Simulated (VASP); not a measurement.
# PtSO in VASP: further runs

Aim: see how the results for PtSO move with the level of theory and the settings. Levels: PBE, r2SCAN. Tasks: single point.

All numbers are computed with VASP 6.6.1; they aren't measurements. Logs are shortened: lines on timing, memory, paths and dates and some standing lists are left out, and cuts for length are marked.

### Step 1. The cell of the first run

The cell holds a slab with vacuum, 3 atoms: a = 3.343 Å, b = 3.343 Å, c = 29.108 Å, α = 90.00°, β = 90.00°, γ = 120.00°.

### Step 2. Single point, PBE

Input file INCAR:

```
  PREC = Accurate
  ENCUT = 520
  EDIFF = 1E-6
  ISMEAR = 0
  SIGMA = 0.01
  LREAL = F
  LASPH = T
  NELM = 60
  ALGO = Normal
  ISIF = 2
  LWAVE = F
  LCHARG = F
  LDIPOL = T
  IDIPOL = 3
  DIPOL = 0.5 0.5 0.309
  GGA = PE
  NBANDS = 18
```

Input file KPOINTS:

```
Automatic mesh
0
Gamma
  9 9 1
```

Input file POSCAR:

```
PtSO
1.0
    3.3429149168      0.0000000000      0.0000000000
   -1.6714574584      2.8950492407      0.0000000000
    0.0000000000      0.0000000000     29.1078253048
Pt O S
1 1 1
Direct
    0.0000000000      0.0000000000      0.3119033094
    0.3333333333      0.6666666667      0.3450409456
    0.6666666667      0.3333333333      0.2706413587
```

Potentials or basis: VASP PAW PBE potentials, release 64 (Pt, O, S).

Command:

```console
> cat potpaw_PBE.64/Pt/POTCAR potpaw_PBE.64/O/POTCAR potpaw_PBE.64/S/POTCAR > POTCAR
> mpirun -np 1 vasp_std > vasp.out
```

OUTCAR:

```text
PREC = Accurate
   ENCUT = 520
   EDIFF = 1E-6
   ISMEAR = 0
   LREAL = F
   LASPH = T
   NELM = 60
   ISIF = 2
   GGA = PE

 ion  position               nearest neighbor table
   1  0.000  0.000  0.312-   2 2.16   2 2.16   2 2.16   3 2.27   3 2.27   3 2.27
   2  0.333  0.667  0.345-   1 2.16   1 2.16   1 2.16
   3  0.667  0.333  0.271-   1 2.27   1 2.27   1 2.27

  LATTYP: Found a hexagonal cell.
 ALAT       =     3.3429149168
 C/A-ratio  =     8.7073186214

  Lattice vectors:

 A1 = (   3.3429149168,   0.0000000000,   0.0000000000)
 A2 = (  -1.6714574584,   2.8950492407,   0.0000000000)
 A3 = (   0.0000000000,   0.0000000000,  29.1078253048)

Analysis of symmetry for initial positions (statically):
=====================================================================
 Subroutine PRICEL returns:
 Original cell was already a primitive cell.

 Routine SETGRP: Setting up the symmetry group for a
 hexagonal supercell.

 Subroutine GETGRP returns: Found  6 space group operations
 (whereof  6 operations were pure point group operations)
 out of a pool of 24 trial point group operations.

The static configuration has the point symmetry C_3v.

Analysis of symmetry for dynamics (positions and initial velocities):
=====================================================================
 Subroutine PRICEL returns:
 Original cell was already a primitive cell.

 Routine SETGRP: Setting up the symmetry group for a
 hexagonal supercell.

 Subroutine GETGRP returns: Found  6 space group operations
 (whereof  6 operations were pure point group operations)
 out of a pool of 24 trial point group operations.

The dynamic configuration has the point symmetry C_3v.

 Subroutine INISYM returns: Found  6 space group operations
 (whereof  6 operations are pure point group operations),
 and found     1 'primitive' translations

----------------------------------------------------------------------------------------

                                     Primitive cell

  volume of cell :     281.7027

  direct lattice vectors                    reciprocal lattice vectors
     3.342914917  0.000000000  0.000000000     0.299140129  0.172708634  0.000000000
    -1.671457458  2.895049241  0.000000000     0.000000000  0.345417268  0.000000000
     0.000000000  0.000000000 29.107825305     0.000000000  0.000000000  0.034355023

  length of vectors
[... 76 lines left out ...]
   NFREE  =      0    steps in history (QN), initial steepest desc. (CG)
   ISIF   =      2    stress and relaxation
   ISYM   =      2    0-nonsym 1-usesym 2-fastsym
   POTIM  = 0.5000    time-step for ionic-motion
   TEBEG  =    0.0;   TEEND  =   0.0 temperature during run
   PSTRESS=    0.0 pullay stress
   NELECT =      22.0000    total number of electrons
   NUPDOWN=      -1.0000    fix difference up-down
   EMIN   =  10.00;   EMAX   =-10.00  energy-range for DOS
   EFERMI =   0.00;   METHOD = LEGACY
   ISMEAR =     0;   SIGMA  =   0.01  broadening in eV -4-tet -1-fermi 0-gaus
   EFERMI_NEDOS =   21; number of points for ismear=-14 and -15
   IALGO  =     38    algorithm
   IMIX   =      4    mixing-type and parameters
     AMIX     =   0.40;   BMIX     =  1.00
     AMIX_MAG =   1.60;   BMIX_MAG =  1.00
  volume/ion in A,a.u.               =      93.90       633.67
  Fermi-wavevector in a.u.,A,eV,Ry     =   0.699765  1.322364  6.662374  0.489671
  Thomas-Fermi vector in A             =   1.783733
   LORBIT       =      0    0 simple, 1 ext, 2 COOP (PROOUT), +10 PAW based schemes
   GGA     = PE    functional components
   LHFCALC =     F    Hartree Fock is set to
   AEXX    =    0.0000 exact exchange contribution
   IVDW    =     0    specifies the selected vdW correction
   LEPSILON=     F    determine dielectric tensor
   LRPA    =     F    only Hartree local field effects (RPA)
 non-spin polarized calculation
 Gauss-broadening in eV      SIGMA  =   0.01
  energy-cutoff  :      520.00
  volume of cell :      281.70
 maximum number of plane-waves:      7645
 NGX is ok and might be reduce to    28
   NGX = 13   NGY = 13   NGZ =109

 number of electron      21.9999998 magnetization

 dipolmoment           0.000000      0.000000      0.117692 electrons x Angstroem

 Free energy of the ion-electron system (eV)
  ---------------------------------------------------
  ext. energy  EPLUGINS =         0.00000000
  ---------------------------------------------------
  free energy    TOTEN  =       -16.16987668 eV

  energy without entropy =      -16.16987668  energy(sigma->0) =      -16.16987668

 E-fermi :  -4.5422     XC(G=0):  -2.1161

 val. band max:       -4.6731271160   @ k =   0.1111   0.1111   0.0000
 cond. band min:      -3.3938931067   @ k =   0.3333   0.3333   0.0000
 fundamental gap:      1.2792340093
 Fermi energy:        -4.5421542569

 k-point     1 :       0.0000    0.0000    0.0000
  band No.  band energies     occupation
      1     -22.2258      2.00000
      2     -18.5869      2.00000
      3     -11.0274      2.00000
      4     -11.0274      2.00000
      5     -10.5221      2.00000
      6      -7.6902      2.00000
[... 229 lines left out ...]
      5      -9.7315      2.00000
      6      -8.6773      2.00000
[... 10 lines left out ...]
     17       5.4542      0.00000
     18       6.5691      0.00000

------------------------ aborting loop because EDIFF is reached ----------------------------------------

 vacuum level on the upper side and lower side of the slab       (xc-potential included)         0.933        -1.215

  FORCE on cell =-STRESS in cart. coord.  units (eV):
  Direction    XX          YY          ZZ          XY          YZ          ZX
  --------------------------------------------------------------------------------------
  -------------------------------------------------------------------------------------
  Total        1.3119740      1.3119740      0.4790844     -0.0000000     -0.0000000      0.0000000
  in kB        7.4618203      7.4618203      2.7247807     -0.0000000     -0.0000000      0.0000000
  external PRESSURE =       5.8828071 kB  Pullay stress =       0.0000000 kB

 VOLUME and BASIS-vectors are now :
 -----------------------------------------------------------------------------
  energy-cutoff  :      520.00
  volume of cell :      281.70
      direct lattice vectors                 reciprocal lattice vectors
     3.342914917  0.000000000  0.000000000     0.299140129  0.172708634  0.000000000
    -1.671457458  2.895049241  0.000000000     0.000000000  0.345417268  0.000000000
     0.000000000  0.000000000 29.107825305     0.000000000  0.000000000  0.034355023

 POSITION                                       TOTAL-FORCE (eV/Angst)
 -----------------------------------------------------------------------------------
      0.00000      0.00000      9.07883         0.000000      0.000000     -0.125472
     -0.00000      1.93003     10.04339        -0.000000      0.000000      0.308368
      1.67146      0.96502      7.87778         0.000000      0.000000     -0.182896
 -----------------------------------------------------------------------------------
    total drift:                               -0.000000     -0.000000     -0.000137

  FREE ENERGIE OF THE ION-ELECTRON SYSTEM (eV)
  ---------------------------------------------------
  free  energy   TOTEN  =       -16.1698766833 eV

  energy  without entropy=      -16.1698766833  energy(sigma->0) =      -16.16987668

 vacuum level on the upper side and lower side of the slab         2.924         0.728
```

OSZICAR:

```text
N       E                     dE             d eps       ncg     rms          rms(c)
DAV:   1     0.189471406530E+03    0.18947E+03   -0.73523E+03   440   0.871E+02
DAV:   2     0.465021013705E+01   -0.18482E+03   -0.17043E+03   696   0.179E+02
DAV:   3    -0.189594468210E+02   -0.23610E+02   -0.23082E+02   548   0.804E+01
[... 16 lines left out ...]
DAV:  20    -0.161698695063E+02   -0.56484E-05   -0.41143E-07   408   0.269E-03    0.941E-04
DAV:  21    -0.161698730249E+02   -0.35185E-05   -0.23799E-07   402   0.232E-03    0.305E-04
DAV:  22    -0.161698752996E+02   -0.22748E-05   -0.86560E-08   390   0.103E-03    0.311E-04
DAV:  23    -0.161698763973E+02   -0.10977E-05   -0.43703E-08   410   0.766E-04    0.230E-04
DAV:  24    -0.161698766833E+02   -0.28600E-06   -0.63362E-09   434   0.398E-04
   1 F= -.16169877E+02 E0= -.16169877E+02  d E =-.132646E-77
```

stdout:

```text
POSCAR found type information on POSCAR PtO S
 POSCAR found :  3 types and       3 ions
 scaLAPACK will be used
 LDA part: xc-table for (Slater+PW92), standard interpolation
 POSCAR, INCAR and KPOINTS ok, starting setup
 FFT: planning ... GRIDC
 FFT: planning ... GRID_SOFT
 FFT: planning ... GRID
 WAVECAR not read
 entering main loop
```

It took 75 s on 1 thread of AMD EPYC 9R45 (Zen 5), shared host; peak memory 0.42 GiB.

Results:

```
Free energy            : -16.1699 eV
Largest force          : 0.308 eV/Å
Band gap on the k mesh : 1.28 eV (least direct gap 1.63 eV)
```

Forces on the atoms (eV/Å):
```
Pt   0.000  0.000 -0.125
O    0.000  0.000  0.308
S    0.000  0.000 -0.183
```

Levels at points of the mesh, in eV from the valence-band top:
```
           k point  band 9  band 10  band 11  band 12  band 13  band 14
(0.00, 0.00, 0.00)   -1.08    -1.08    -0.36     3.32     3.32     4.61
```

Caveat: spin-orbit coupling is left out, which moves the levels of the heavy elements.

### Step 3. Single point, r2SCAN

POSCAR is that of step 2.

Input file INCAR.step1:

```
SYSTEM = PtSO
PREC = Accurate
ENCUT = 520
ISMEAR = 0
SIGMA = 0.01
LREAL = .False.
LASPH = .True.
NELM = 80
LDIPOL = .True.
IDIPOL = 3
DIPOL = 0.5 0.5 0.309
NBANDS = 18
GGA = PE
ALGO = Normal
EDIFF = 1E-4
LWAVE = .True.
LCHARG = .False.
```

Input file INCAR.step2:

```
SYSTEM = PtSO
PREC = Accurate
ENCUT = 520
EDIFF = 1E-6
ISMEAR = 0
SIGMA = 0.01
LREAL = .False.
LASPH = .True.
NELM = 80
ALGO = Normal
ISIF = 2
LWAVE = .False.
LCHARG = .False.
LDIPOL = .True.
IDIPOL = 3
DIPOL = 0.5 0.5 0.309
METAGGA = R2SCAN
LMIXTAU = .True.
NBANDS = 18
ISTART = 1
```

Input file KPOINTS:

```
Automatic mesh
0
Gamma
  9 9 1
  0 0 0
```

Potentials or basis: VASP PAW PBE potentials, release 64 (Pt, O, S).

Command:

```console
> cat potpaw_PBE.64/Pt/POTCAR potpaw_PBE.64/O/POTCAR potpaw_PBE.64/S/POTCAR > POTCAR
> cp INCAR.step1 INCAR
> mpirun -np 1 vasp_std > vasp.out
> cp INCAR.step2 INCAR
> mpirun -np 1 vasp_std > vasp.out
```

OUTCAR:

```text
SYSTEM = PtSO
   PREC = Accurate
   ENCUT = 520
   EDIFF = 1E-6
   ISMEAR = 0
   LREAL = .False.
   LASPH = .True.
   NELM = 80
   ISIF = 2
   METAGGA = R2SCAN
   ISTART = 1

 ion  position               nearest neighbor table
   1  0.000  0.000  0.312-   2 2.16   2 2.16   2 2.16   3 2.27   3 2.27   3 2.27
   2  0.333  0.667  0.345-   1 2.16   1 2.16   1 2.16
   3  0.667  0.333  0.271-   1 2.27   1 2.27   1 2.27

  LATTYP: Found a hexagonal cell.
 ALAT       =     3.3429149168
 C/A-ratio  =     8.7073186214

  Lattice vectors:

 A1 = (   3.3429149168,   0.0000000000,   0.0000000000)
 A2 = (  -1.6714574584,   2.8950492407,   0.0000000000)
 A3 = (   0.0000000000,   0.0000000000,  29.1078253048)

Analysis of symmetry for initial positions (statically):
=====================================================================
 Subroutine PRICEL returns:
 Original cell was already a primitive cell.

 Routine SETGRP: Setting up the symmetry group for a
 hexagonal supercell.

 Subroutine GETGRP returns: Found  6 space group operations
 (whereof  6 operations were pure point group operations)
 out of a pool of 24 trial point group operations.

The static configuration has the point symmetry C_3v.

Analysis of symmetry for dynamics (positions and initial velocities):
=====================================================================
 Subroutine PRICEL returns:
 Original cell was already a primitive cell.

 Routine SETGRP: Setting up the symmetry group for a
 hexagonal supercell.

 Subroutine GETGRP returns: Found  6 space group operations
 (whereof  6 operations were pure point group operations)
 out of a pool of 24 trial point group operations.
[... 107 lines left out ...]
   IALGO  =     38    algorithm
   IMIX   =      4    mixing-type and parameters
     AMIX     =   0.40;   BMIX     =  1.00
     AMIX_MAG =   1.60;   BMIX_MAG =  1.00
  volume/ion in A,a.u.               =      93.90       633.67
  Fermi-wavevector in a.u.,A,eV,Ry     =   0.699765  1.322364  6.662374  0.489671
  Thomas-Fermi vector in A             =   1.783733
   LORBIT       =      0    0 simple, 1 ext, 2 COOP (PROOUT), +10 PAW based schemes
   METAGGA = R2SCAN    functional components
   LHFCALC =     F    Hartree Fock is set to
   AEXX    =    0.0000 exact exchange contribution
   IVDW    =     0    specifies the selected vdW correction
   LEPSILON=     F    determine dielectric tensor
   LRPA    =     F    only Hartree local field effects (RPA)
 non-spin polarized calculation
 Gauss-broadening in eV      SIGMA  =   0.01
  energy-cutoff  :      520.00
  volume of cell :      281.70
 maximum number of plane-waves:      7645
 NGX is ok and might be reduce to    28
   NGX = 13   NGY = 13   NGZ =109

 number of electron      21.9999998 magnetization

 dipolmoment           0.000000      0.000000      0.123076 electrons x Angstroem

 Free energy of the ion-electron system (eV)
  ---------------------------------------------------
  ext. energy  EPLUGINS =         0.00000000
  ---------------------------------------------------
  free energy    TOTEN  =       -66.60804262 eV

  energy without entropy =      -66.60804262  energy(sigma->0) =      -66.60804262

 E-fermi :  -4.9315     XC(G=0):  -2.1081

 val. band max:       -5.0118640301   @ k =   0.1111   0.1111   0.0000
 cond. band min:      -3.5210530107   @ k =   0.3333   0.3333   0.0000
 fundamental gap:      1.4908110194
 Fermi energy:        -4.9315164641

 k-point     1 :       0.0000    0.0000    0.0000
  band No.  band energies     occupation
      1     -23.4928      2.00000
      2     -19.5198      2.00000
      3     -11.5117      2.00000
      4     -11.5117      2.00000
      5     -11.0475      2.00000
      6      -8.1452      2.00000
[... 229 lines left out ...]
      5     -10.1482      2.00000
      6      -9.1010      2.00000
[... 10 lines left out ...]
     17       6.0390      0.00000
     18       6.8898      0.00000

------------------------ aborting loop because EDIFF is reached ----------------------------------------

 vacuum level on the upper side and lower side of the slab       (xc-potential included)         1.127        -1.133

  FORCE on cell =-STRESS in cart. coord.  units (eV):
  Direction    XX          YY          ZZ          XY          YZ          ZX
  --------------------------------------------------------------------------------------
  -------------------------------------------------------------------------------------
  Total        0.1601757      0.1601757      0.0429800      0.0000000      0.0000000     -0.0000000
  in kB        0.9109956      0.9109956      0.2444477      0.0000000      0.0000000     -0.0000000
  external PRESSURE =       0.6888129 kB  Pullay stress =       0.0000000 kB

 VOLUME and BASIS-vectors are now :
 -----------------------------------------------------------------------------
  energy-cutoff  :      520.00
  volume of cell :      281.70
      direct lattice vectors                 reciprocal lattice vectors
     3.342914917  0.000000000  0.000000000     0.299140129  0.172708634  0.000000000
    -1.671457458  2.895049241  0.000000000     0.000000000  0.345417268  0.000000000
     0.000000000  0.000000000 29.107825305     0.000000000  0.000000000  0.034355023

 POSITION                                       TOTAL-FORCE (eV/Angst)
 -----------------------------------------------------------------------------------
      0.00000      0.00000      9.07883        -0.000000     -0.000000     -0.052131
     -0.00000      1.93003     10.04339        -0.000000     -0.000000      0.062993
      1.67146      0.96502      7.87778         0.000000      0.000000     -0.010862
 -----------------------------------------------------------------------------------
    total drift:                                0.000000     -0.000000     -0.000814

  FREE ENERGIE OF THE ION-ELECTRON SYSTEM (eV)
  ---------------------------------------------------
  free  energy   TOTEN  =       -66.6080426173 eV

  energy  without entropy=      -66.6080426173  energy(sigma->0) =      -66.60804262

 vacuum level on the upper side and lower side of the slab         3.096         0.796
```

OSZICAR.step1:

```text
N       E                     dE             d eps       ncg     rms          rms(c)
DAV:   1     0.189471406530E+03    0.18947E+03   -0.73523E+03   440   0.871E+02
DAV:   2     0.465021013705E+01   -0.18482E+03   -0.17043E+03   696   0.179E+02
DAV:   3    -0.189594468210E+02   -0.23610E+02   -0.23082E+02   548   0.804E+01
DAV:   4    -0.195279818390E+02   -0.56854E+00   -0.56579E+00   612   0.134E+01
DAV:   5    -0.195380393828E+02   -0.10058E-01   -0.10053E-01   552   0.171E+00    0.222E+01
DAV:   6    -0.172441441789E+02    0.22939E+01   -0.18197E+01   582   0.445E+01    0.166E+01
DAV:   7    -0.167232960096E+02    0.52085E+00   -0.24651E+01   546   0.246E+01    0.785E+00
DAV:   8    -0.162906261680E+02    0.43267E+00   -0.43226E+00   592   0.150E+01    0.287E+00
DAV:   9    -0.161680221156E+02    0.12260E+00   -0.78807E-01   544   0.550E+00    0.101E+00
DAV:  10    -0.161682532203E+02   -0.23110E-03   -0.78353E-02   560   0.183E+00    0.439E-01
DAV:  11    -0.161686280721E+02   -0.37485E-03   -0.35911E-03   594   0.440E-01    0.209E-01
DAV:  12    -0.161690904081E+02   -0.46234E-03   -0.27177E-03   558   0.328E-01    0.804E-02
DAV:  13    -0.161691661861E+02   -0.75778E-04   -0.65091E-04   508   0.150E-01
   1 F= -.16169166E+02 E0= -.16169166E+02  d E =-.204053E-11
```

Wall time 3.6 min (1 thread of AMD EPYC 9R45 (Zen 5), shared host); peak memory 0.45 GiB.

What came out:

- Free energy: -66.6080 eV
- Largest force: 0.063 eV/Å
- Band gap on the k mesh: 1.49 eV (least direct gap 1.88 eV)

Forces in eV/Å, atoms in the order of the input:
```
Pt   0.000  0.000 -0.052
O    0.000  0.000  0.063
S    0.000  0.000 -0.011
```

Caveat: the PAW data sets were made with another functional, which shifts forces and pressure a little; spin-orbit coupling is left out, which moves the levels of the heavy elements.

### Step 4. Single point, PBE, non-collinear spin, zero start, spin-orbit coupling

Input file INCAR:

```
SYSTEM = PtSO
PREC = Accurate
ENCUT = 520
EDIFF = 1E-7
ISMEAR = 0
SIGMA = 0.01
LREAL = .FALSE.
LASPH = .TRUE.
NELM = 150
ALGO = Normal
ISIF = 2
LWAVE = .FALSE.
LCHARG = .FALSE.
MAGMOM = 0 0 0 0 0 0 0 0 0
LORBIT = 11
LSORBIT = .TRUE.
GGA_COMPAT = .FALSE.
LORBMOM = .TRUE.
LMAXMIX = 4
LDIPOL = .TRUE.
IDIPOL = 3
DIPOL = 0.5 0.5 0.309
GGA = PE
NBANDS = 35
```

Input file KPOINTS:

```
Automatic mesh
0
G
  9 9 1
  0 0 0
```

POSCAR is that of step 3.

Command:

```console
> cat potpaw_PBE.64/Pt/POTCAR potpaw_PBE.64/O/POTCAR potpaw_PBE.64/S/POTCAR > POTCAR
> mpirun -np 1 vasp_ncl > vasp.out
```

Run time: 10 min. Hardware: 1 thread of AMD EPYC 9R45 (Zen 5), shared host; peak memory 1.2 GiB.

Results (log left out):

```yaml
Free_energy: -16.5836 eV
Largest_force: 0.331 eV/Å
Net_moment: 0.00 μB per cell
Valence_electrons_inside_the_program's_atomic_spheres: Pt 9.39; O 4.87; S 3.69
```

Forces in eV/Å, atoms in the order of the input:
```
Pt   0.000  0.000  0.067
O    0.000  0.000  0.264
S    0.000  0.000 -0.331
```

Moments on the atoms (μB; x, y, z):
```
Pt  0.00 0.00 0.00
O   0.00 0.00 0.00
S   0.00 0.00 0.00
```

### Step 5. Summary

```csv
level,spin,gap on the mesh (eV),largest force (eV/Å)
PBE,off,1.28,0.31
r2SCAN,off,1.49,0.06
PBE,"non-collinear, zero start, SOC",-,0.33
```

Alike in all rows: task single point; potentials or basis VASP PAW PBE potentials, release 64 (Pt, O, S); cell as given; k mesh 9 × 9 × 1; cutoff (eV) 520; smearing gaussian 0.01 eV.

Caveats: spin-orbit coupling is left out, which moves the levels of the heavy elements (at least some runs); the PAW data sets were made with another functional, which shifts forces and pressure a little (at least some runs).

Absolute energies hang on the potentials; compare differences alone.
